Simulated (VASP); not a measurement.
A run of VASP 6.6.1 is set up as follows.

The input INCAR:

```
ALGO = Normal
EDIFF = 1E-6
ENCUT = 600
GGA = PE
GGA_COMPAT = F
ISIF = 2
ISMEAR = 0
KPAR = 4
LASPH = T
LCHARG = T
LREAL = F
LVHAR = T
LWAVE = F
NBANDS = 98
NELM = 120
PREC = Accurate
SIGMA = 0.1
```

KPOINTS

```
k-points
0
Gamma
  5 5 5
```

File POSCAR:

```
Ir8O15
1.0
   -0.0000050000     -0.0000040000      6.3119860000
    4.5254440000      4.5253440000     -0.0000060000
   -4.4927790000      4.4926650000      0.0000010000
Ir O
8 15
Direct
    0.9998766350      0.0001061541      0.9997214341
    0.4992377833      0.0001061876      0.9997233811
    0.0107641469      0.5001057045      0.5085101493
    0.4883531121      0.5001056673      0.5085158830
    0.2495556238      0.5001051903      0.9673806112
    0.7495563089      0.5001058453      0.0021902017
    0.2495572140      0.0001068728      0.5010891106
    0.7495573676      0.0001057910      0.5013518663
    0.0007676852      0.3080755800      0.9921247520
    0.4983445789      0.3080763516      0.9921232556
    0.0023484631      0.8068059020      0.5050665050
    0.4967657709      0.8068057633      0.5050689164
    0.2495622877      0.5001274133      0.3132397922
    0.7495522038      0.5001434265      0.3120964284
    0.2495584488      0.0001379563      0.8078915264
    0.7495568127      0.0001365357      0.8090046967
    0.0007707433      0.6921394667      0.9921079331
    0.4983429570      0.6921387294      0.9921065841
    0.0023445432      0.1934052830      0.5050157460
    0.4967711274      0.1934054619      0.5050180380
    0.7495585919      0.5000673915      0.6951806631
    0.2495564077      0.0000750703      0.1919277503
    0.7495579250      0.0000770667      0.1927982335
```

Potentials or basis: VASP PAW PBE potentials, release 64 (Ir, O).

Command:

```sh
$ cat potpaw_PBE.64/Ir/POTCAR potpaw_PBE.64/O/POTCAR > POTCAR
$ mpirun -np 4 vasp_std > vasp.out
```

(1) What does it give for the band gap on the k mesh?

(2) What does it give for the pressure?

Results:

(1) zero (bands 81 and 82 overlap by 0.37 eV).

(2) 2.1 GPa.

Caveat: the cell differs from its parent crystal (atoms taken out); spin-orbit coupling is left out, which moves the levels of the heavy elements.

The PBE single point behind this (23 atoms in its input) took 12 min (wall time) on 4 MPI ranks of AMD EPYC 9755. The host was shared with other jobs.
